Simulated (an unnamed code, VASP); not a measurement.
# Mn in VASP and in the unnamed code

```xyz
2
Lattice="-1.7339 1.4253 1.2711 1.4253 -1.7339 1.2711 3.2129 3.2129 -1.8362" Properties=species:S:1:pos:R:3 pbc="T T T"
Mn   -1.6023    1.2937    1.2711
Mn    0.5308    2.3735    0.3530
```

Alike in both runs: task single point; functional PBE; k mesh 18 × 18 × 9; occupations fermi-dirac, width 0.1 eV; no spin polarisation.

|  | VASP | unnamed code |
| --- | --- | --- |
| version | VASP 6.6.1 | unnamed code |
| potentials or method | VASP PAW PBE potentials, release 64 (Mn_pv) | plane waves (420 eV) with PAW, scalar-relativistic |
| plane-wave cutoff (eV) | 500 | 420 |
| valence electrons in the cell | 26 | 30 |

|  | VASP | unnamed code | unnamed code less VASP |
| --- | --- | --- | --- |
| pressure (GPa) | -24.6 | -24.6 | +0.04 |
| traceless stress, the component that is largest in VASP (GPa) | -0.16 | -0.09 | +0.068 |

VASP's potentials hold 26 valence electrons a cell and the unnamed code's 30, so a difference there can come from the potentials and not from the codes.

Time and hardware:

|  | VASP | unnamed code |
| --- | --- | --- |
| wall time | not given | 29 s |
| run on | 1 core | 1 thread |
| processor | virtual AMD Turin | Intel Xeon Platinum 8259CL (Skylake/Cascade Lake) |
| launch command | `mpirun -np 1 vasp_std > vasp.out` | `dft run input.yaml --threads 1 --pin off --max-ram 3584MiB --backend cpu --events-out ev --progress --plain --runs-dir out` |

Each run was timed once on a host shared with other jobs, which can slow it. A time includes anything else that the run computed. The unnamed code was a development build.
